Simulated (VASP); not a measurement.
# Ga3F2 (P-3m1) in VASP: a series of runs, part 2 of 2

VASP 6.6.1.

### 4 Single point, PBE

This run uses another cell than the first one, of 16.24 Å³/atom.

INCAR reads:

```
SYSTEM = Ga3F2
ALGO = Normal
EDIFF = 1E-6
ENCUT = 520
GGA = PE
ISIF = 2
ISMEAR = 0
LASPH = .TRUE.
LCHARG = .FALSE.
LREAL = .FALSE.
LWAVE = .FALSE.
NBANDS = 34
NELM = 100
PREC = Accurate
SIGMA = 0.1
```

KPOINTS reads:

```
k-points
0
G
  12 12 4
  0 0 0
```

POSCAR reads:

```
Ga3F2
1.0
    2.9899722579      0.0000000000      0.0000000000
   -1.4949861290      2.5893919320      0.0000000000
    0.0000000000      0.0000000000     10.4858923697
Ga F
3 2
Direct
    0.0000000000      0.0000000000      0.0000000000
    0.3333333333      0.6666666667      0.6344425370
    0.6666666667      0.3333333333      0.3655574630
    0.3333333333      0.6666666667      0.2170824147
    0.6666666667      0.3333333333      0.7829175853
```

Potentials or basis: VASP PAW PBE potentials, release 64 (Ga_d, F).

Run with:

```console
$ cat potpaw_PBE.64/Ga_d/POTCAR potpaw_PBE.64/F/POTCAR > POTCAR
$ mpirun -np 1 vasp_std > vasp.out
```

OUTCAR:

```text
SYSTEM = Ga3F2
   EDIFF = 1E-6
   ENCUT = 520
   GGA = PE
   ISIF = 2
   ISMEAR = 0
   LASPH = .TRUE.
   LREAL = .FALSE.
   NELM = 100
   PREC = Accurate

 ion  position               nearest neighbor table
   1  0.000  0.000  0.000-
   2  0.333  0.667  0.634-   5 2.32   5 2.32   5 2.32
   3  0.667  0.333  0.366-   4 2.32   4 2.32   4 2.32
   4  0.333  0.667  0.217-   3 2.32   3 2.32   3 2.32
   5  0.667  0.333  0.783-   2 2.32   2 2.32   2 2.32

  LATTYP: Found a hexagonal cell.
 ALAT       =     2.9899722579
 C/A-ratio  =     3.5070199538

  Lattice vectors:

 A1 = (   2.9899722579,   0.0000000000,   0.0000000000)
 A2 = (  -1.4949861290,   2.5893919320,   0.0000000000)
 A3 = (   0.0000000000,   0.0000000000,  10.4858923697)

Analysis of symmetry for initial positions (statically):
=====================================================================
 Subroutine PRICEL returns:
 Original cell was already a primitive cell.

 Routine SETGRP: Setting up the symmetry group for a
 hexagonal supercell.

 Subroutine GETGRP returns: Found 12 space group operations
 (whereof 12 operations were pure point group operations)
 out of a pool of 24 trial point group operations.

The static configuration has the point symmetry D_3d.

Analysis of symmetry for dynamics (positions and initial velocities):
=====================================================================
 Subroutine PRICEL returns:
 Original cell was already a primitive cell.

 Routine SETGRP: Setting up the symmetry group for a
 hexagonal supercell.

 Subroutine GETGRP returns: Found 12 space group operations
 (whereof 12 operations were pure point group operations)
[... 123 lines left out ...]
   ISMEAR =     0;   SIGMA  =   0.10  broadening in eV -4-tet -1-fermi 0-gaus
   EFERMI_NEDOS =   21; number of points for ismear=-14 and -15
   IALGO  =     38    algorithm
   IMIX   =      4    mixing-type and parameters
     AMIX     =   0.40;   BMIX     =  1.00
     AMIX_MAG =   1.60;   BMIX_MAG =  1.00
  volume/ion in A,a.u.               =      16.24       109.57
  Fermi-wavevector in a.u.,A,eV,Ry     =   1.420180  2.683751 27.441737  2.016911
  Thomas-Fermi vector in A             =   2.541122
   LORBIT       =      0    0 simple, 1 ext, 2 COOP (PROOUT), +10 PAW based schemes
   GGA     = PE    functional components
   LHFCALC =     F    Hartree Fock is set to
   AEXX    =    0.0000 exact exchange contribution
   IVDW    =     0    specifies the selected vdW correction
   LEPSILON=     F    determine dielectric tensor
   LRPA    =     F    only Hartree local field effects (RPA)
 non-spin polarized calculation
 Gauss-broadening in eV      SIGMA  =   0.10
  energy-cutoff  :      520.00
  volume of cell :       81.18
 maximum number of plane-waves:      2225
 NGX is ok and might be reduce to    24

 number of electron      53.0000044 magnetization

 Free energy of the ion-electron system (eV)
  ---------------------------------------------------
  ext. energy  EPLUGINS =         0.00000000
  ---------------------------------------------------
  free energy    TOTEN  =       -17.80616873 eV

  energy without entropy =      -17.80047347  energy(sigma->0) =      -17.80332110

 E-fermi :   4.1392     XC(G=0): -10.3297

 val. band max:        4.0666141928   @ k =   0.5000   0.0000   0.5000
 cond. band min:       4.1904251456   @ k =   0.4167   0.0000   0.5000
 fundamental gap:      0.1238109529
 Fermi energy:         4.1392362670

 k-point     1 :       0.0000    0.0000    0.0000
  band No.  band energies     occupation
      1     -19.8878      2.00000
      2     -19.8819      2.00000
      3     -11.0639      2.00000
      4     -11.0601      2.00000
      5     -11.0142      2.00000
      6     -11.0142      2.00000
[... 877 lines left out ...]
     33      13.1077      0.00000
     34      13.8653      0.00000

 [... further k-points ...]

------------------------ aborting loop because EDIFF is reached ----------------------------------------

  FORCE on cell =-STRESS in cart. coord.  units (eV):
  Direction    XX          YY          ZZ          XY          YZ          ZX
  --------------------------------------------------------------------------------------
  -------------------------------------------------------------------------------------
  Total        0.0083184      0.0083184      0.0284047     -0.0000000      0.0000000      0.0000000
  in kB        0.1641639      0.1641639      0.5605700     -0.0000000      0.0000000      0.0000000
  external PRESSURE =       0.2962993 kB  Pullay stress =       0.0000000 kB

 VOLUME and BASIS-vectors are now :
 -----------------------------------------------------------------------------
  energy-cutoff  :      520.00
  volume of cell :       81.18
      direct lattice vectors                 reciprocal lattice vectors
     2.989972258  0.000000000  0.000000000     0.334451264  0.193095527  0.000000000
    -1.494986129  2.589391932  0.000000000     0.000000000  0.386191054  0.000000000
     0.000000000  0.000000000 10.485892370     0.000000000  0.000000000  0.095366228

 POSITION                                       TOTAL-FORCE (eV/Angst)
 -----------------------------------------------------------------------------------
      0.00000      0.00000      0.00000         0.000000      0.000000      0.000000
     -0.00000      1.72626      6.65270         0.000000      0.000000     -0.034433
      1.49499      0.86313      3.83320         0.000000     -0.000000      0.034433
     -0.00000      1.72626      2.27630        -0.000000      0.000000     -0.032018
      1.49499      0.86313      8.20959         0.000000     -0.000000      0.032018
 -----------------------------------------------------------------------------------
    total drift:                               -0.000000      0.000000      0.000000

  FREE ENERGIE OF THE ION-ELECTRON SYSTEM (eV)
  ---------------------------------------------------
  free  energy   TOTEN  =       -17.8061687273 eV

  energy  without entropy=      -17.8004734676  energy(sigma->0) =      -17.80332110
```

stdout:

```text
POSCAR found type information on POSCAR GaF
 POSCAR found :  2 types and       5 ions
 scaLAPACK will be used
 LDA part: xc-table for (Slater+PW92), standard interpolation
 POSCAR, INCAR and KPOINTS ok, starting setup
 FFT: planning ... GRIDC
 FFT: planning ... GRID_SOFT
 FFT: planning ... GRID
 WAVECAR not read
 entering main loop
```

Run time: 2.4 min. Hardware: 1 thread of Intel Xeon Platinum 8488C (Sapphire Rapids), shared host; peak memory 0.29 GiB.

Results:

```
Free energy            : -17.8062 eV
Pressure               : 0.0 GPa
Largest force          : 0.034 eV/Å
Band gap on the k mesh : zero (an odd number of electrons rules out a gap without spin polarisation)
```

Forces in eV/Å, atoms in the order of the input:
```
Ga   0.000  0.000  0.000
Ga   0.000  0.000 -0.034
Ga   0.000  0.000  0.034
F    0.000  0.000 -0.032
F    0.000  0.000  0.032
```

### 5 Relaxation of cell and atoms, PBE

INCAR reads:

```
PREC = Accurate
ENCUT = 600
EDIFF = 1E-6
ISMEAR = 0
SIGMA = 0.1
LREAL = False
LASPH = True
NELM = 80
ALGO = Normal
ISIF = 3
LWAVE = False
LCHARG = False
GGA = PE
IBRION = 2
NSW = 90
EDIFFG = -0.04
```

KPOINTS reads:

```
regular mesh
0
Gamma
  6 6 4
```

POSCAR reads:

```
Ga3F2
1.0
    3.7718549798      0.0000000000      0.0000000000
   -1.8859274899      3.2665222319      0.0000000000
    0.0000000000      0.0000000000      5.8683936615
Ga F
3 2
Direct
    0.0000000000      0.0000000000      0.0000000000
    0.3333333333      0.6666666667      0.6450000000
    0.6666666667      0.3333333333      0.3550000000
    0.3333333333      0.6666666667      0.2450000000
    0.6666666667      0.3333333333      0.7550000000
```

Run with:

```console
$ cat potpaw_PBE.64/Ga_d/POTCAR potpaw_PBE.64/F/POTCAR > POTCAR
$ mpirun -np 1 vasp_std > vasp.out
```

It took 12 min on 1 thread of Intel Xeon Platinum 8488C (Sapphire Rapids), shared host; peak memory 0.23 GiB.

The run converged. Its results:

| Property | Result |
| --- | --- |
| Free energy | -17.1707 eV |
| Relaxed volume | 18.14 Å³/atom |
| Relaxed cell | a = 3.780 Å, b = 3.780 Å, c = 7.332 Å, α = 90.00°, β = 90.00°, γ = 120.00° |
| Space group after relaxing (to 0.1 Å) | P-3m1 (No. 164) |
| Energy gained by relaxing | 370.0 meV/atom |
| Ionic steps | 20 |
| Pressure after relaxing | 0.1 GPa |
| Largest force after relaxing | 0.021 eV/Å |
| Band gap on the k mesh | zero (an odd number of electrons rules out a gap without spin polarisation) |

Forces on the atoms (eV/Å):
```
Ga   0.000  0.000  0.000
Ga   0.000  0.000  0.021
Ga   0.000  0.000 -0.021
F    0.000  0.000 -0.018
F    0.000  0.000  0.018
```

Stress tensor (GPa, compression positive):
```
0.02 0.00 0.00
0.00 0.02 0.00
0.00 0.00 0.26
```

The path:
| step | energy change (eV) | largest force (eV/Å) | pressure (GPa) | volume (Å³) |
| --- | --- | --- | --- | --- |
| 1 | 0.0000 | 1.4945 | 21.82 | 72.30 |
| 2 | -1.4451 | 0.4605 | 0.97 | 94.93 |
| 3 | -1.4565 | 0.3629 | -0.71 | 98.86 |
| 4 | -1.4577 | 0.3844 | -0.38 | 97.93 |
| 5 | -1.4573 | 0.3979 | -0.12 | 97.37 |
| 6 | -1.4754 | 0.4091 | -0.14 | 96.97 |
| 7 | -1.5313 | 0.4333 | 0.04 | 95.78 |
| 8 | -1.6426 | 0.4037 | 0.40 | 93.37 |
| 9 | -1.7178 | 0.4168 | 2.16 | 88.46 |
| 10 | -1.7275 | 0.3843 | 1.48 | 89.90 |
| 11 | -1.7518 | 0.3477 | 0.82 | 90.95 |
| 12 | -1.7676 | 0.2764 | -0.23 | 92.84 |
| 13 | -1.7760 | 0.2576 | -0.14 | 92.60 |
| 14 | -1.7974 | 0.1733 | 0.01 | 91.87 |
| 15 | -1.8149 | 0.2007 | 0.31 | 90.41 |
| 16 | -1.8273 | 0.1655 | -0.10 | 91.30 |
| 17 | -1.8344 | 0.1216 | -0.59 | 92.30 |
| 18 | -1.8443 | 0.0729 | 0.01 | 91.02 |
| 19 | -1.8463 | 0.0592 | 0.40 | 90.17 |
| 20 | -1.8500 | 0.0207 | 0.10 | 90.72 |

Final structure:
```
Ga F
1.0
     3.77971    0.00000    0.00000
    -1.88985    3.27332    0.00000
     0.00000    0.00000    7.33234
Ga F
3 2
Direct
  0.00000 0.00000 0.00000
  0.33333 0.66667 0.62929
  0.66667 0.33333 0.37071
  0.33333 0.66667 0.18509
  0.66667 0.33333 0.81491
```

Levels at points of the mesh, in eV from the Fermi level:
```csv
k point,band 22,band 23,band 24,band 25,band 26,band 27,band 28,band 29,band 30,band 31
"(0.00, 0.00, 0.00)",-4.95,-4.93,-4.93,-2.94,-2.74,2.96,3.58,4.23,4.23,4.95
"(0.50, 0.00, 0.00)",-5.25,-4.99,-3.95,-3.41,-2.03,0.34,1.35,1.60,2.39,4.41
"(0.00, 0.00, 0.50)",-4.95,-4.93,-4.93,-4.20,-0.59,-0.12,3.94,3.94,5.88,5.88
"(0.50, 0.00, 0.50)",-5.34,-5.04,-4.35,-3.10,-1.71,-0.73,1.75,2.39,2.92,3.78
```

Caveat: the volume moved by over 15 % at a fixed basis, so the end points are rough.

### 6 Summary

| task | cell | k mesh | cutoff (eV) | gap on the mesh (eV) | pressure (GPa) | largest force (eV/Å) |
| --- | --- | --- | --- | --- | --- | --- |
| single point | a = 3.772, b = 3.772, c = 5.868 Å, angles 90.0, 90.0, 120.0°, 5 atoms, atomic positions A | 6 × 6 × 4 | 520 | none | 21.9 | 1.50 |
| single point | a = 3.013, b = 3.013, c = 9.874 Å, angles 90.0, 90.0, 120.0°, 5 atoms, atomic positions B | 6 × 6 × 4 | 520 | none | 0.1 | 0.01 |
| single point | a = 2.990, b = 2.990, c = 10.486 Å, angles 90.0, 90.0, 120.0°, 5 atoms, atomic positions C | 12 × 12 × 4 | 520 | none | 0.0 | 0.03 |
| relaxation of cell and atoms | relaxed from a = 3.772, b = 3.772, c = 5.868 Å, angles 90.0, 90.0, 120.0°, 5 atoms, atomic positions A | 6 × 6 × 4 | 600 | none | 0.1 | 0.02 |

Alike in all rows: level PBE; potentials or basis VASP PAW PBE potentials, release 64 (Ga_d, F); no spin polarisation; smearing gaussian 0.1 eV.

Caveats: some runs use coarse meshes; the cell stands under pressure (at least some runs); forces of over 1 eV/Å act on the atoms, so gaps and moduli don't describe the material at rest (at least some runs); the volume moved by over 15 % at a fixed basis, so the end points are rough (at least some runs).

Total energies depend on the potentials used, so only differences within one code and one set of settings carry meaning.

The gap in the log of VASP goes by the Fermi energy; the results here count the filled bands.